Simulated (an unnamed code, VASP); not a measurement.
Al2Cu in VASP and in the unnamed code

File INCAR:

```
SYSTEM = Al2Cu
PREC = Accurate
ENCUT = 520
EDIFF = 1E-6
ISMEAR = 0
SIGMA = 0.15
LREAL = .FALSE.
LASPH = .TRUE.
NELM = 60
ALGO = Fast
ISIF = 2
LWAVE = .FALSE.
LCHARG = .FALSE.
GGA = PE
NBANDS = 26
```

File KPOINTS:

```
regular mesh
0
G
  10 10 10
  0 0 0
```

Contents of POSCAR:

```
Al2Cu
1.0
   -2.9959000000      2.9959000000      2.5633500000
    2.9959000000     -2.9959000000      2.5633500000
    2.9959000000      2.9959000000     -2.5633500000
Al Cu
4 2
Direct
    0.1587211657      0.6587211657      0.8174423314
    0.6587211657      0.8412788343      0.5000000000
    0.8412788343      0.3412788343      0.1825576686
    0.3412788343      0.1587211657      0.5000000000
    0.7500000000      0.7500000000      0.0000000000
    0.2500000000      0.2500000000      0.0000000000
```

Input for the unnamed code:

```yaml
crystal:
  lattice:
    - [-2.9959, 2.9959, 2.56335]
    - [2.9959, -2.9959, 2.56335]
    - [2.9959, 2.9959, -2.56335]
  atoms:
    - { symbol: Al, position: [0.1587211657, 0.6587211657, 0.8174423314] }
    - { symbol: Al, position: [0.6587211657, 0.8412788343, 0.5] }
    - { symbol: Al, position: [0.8412788343, 0.3412788343, 0.1825576686] }
    - { symbol: Al, position: [0.3412788343, 0.1587211657, 0.5] }
    - { symbol: Cu, position: [0.75, 0.75, 0.0] }
    - { symbol: Cu, position: [0.25, 0.25, 0.0] }
basis:
  ecutwfc: 520.0
kpoints:
  mp_grid: { grid: [10, 10, 10] }
hamiltonian:
  xc: pbe
  pseudopotentials: { kind: paw, paw: { folder: soft_1 } }
scf:
  occupations: { method: gaussian, width: 0.15 }
output:
  forces: true
  stress: true
  eigenvalues: true
```

Alike in both runs: task single point; functional PBE; k mesh 10 × 10 × 10; occupations gaussian, width 0.15 eV; no spin polarisation.

|  | VASP | unnamed code |
| --- | --- | --- |
| version | VASP 6.6.1 | unnamed code |
| potentials or method | VASP PAW PBE potentials, release 64 (Al, Cu) | scalar-relativistic, plane waves, PAW |
| plane-wave cutoff (eV) | 520 | 520 |
| valence electrons in the cell | 34 | 50 |

|  | VASP | unnamed code | unnamed code less VASP |
| --- | --- | --- | --- |
| gap on the k mesh at the Fermi level (eV) | none | none | - |
| pressure (GPa) | -2.2 | -2.3 | -0.17 |
| traceless stress, the component that is largest in VASP (GPa) | -3.95 | -4.01 | -0.055 |
| rms of the force components (eV/Å) | 0.076 | 0.078 | +0.0016 |

Atom by atom the forces differ by 0.002 eV/Å (rms over components). A gap of «none» marks a metal or a gap that the smearing closes. VASP's potentials hold 34 valence electrons a cell and the unnamed code's 50, so a difference there can come from the potentials and not from the codes.

Cost of the runs:

- unnamed code: 3.6 s of wall time on 4 threads of an Intel Xeon 6975P-C (Granite Rapids), started by `dft run input.yaml --threads 4 --pin off --max-ram 8192MiB --backend cpu --events-out ev --progress --plain --runs-dir out`.

Each run was timed once on a host shared with other jobs, which can slow it. A run may also have computed things that aren't shown. The unnamed code was a development build.
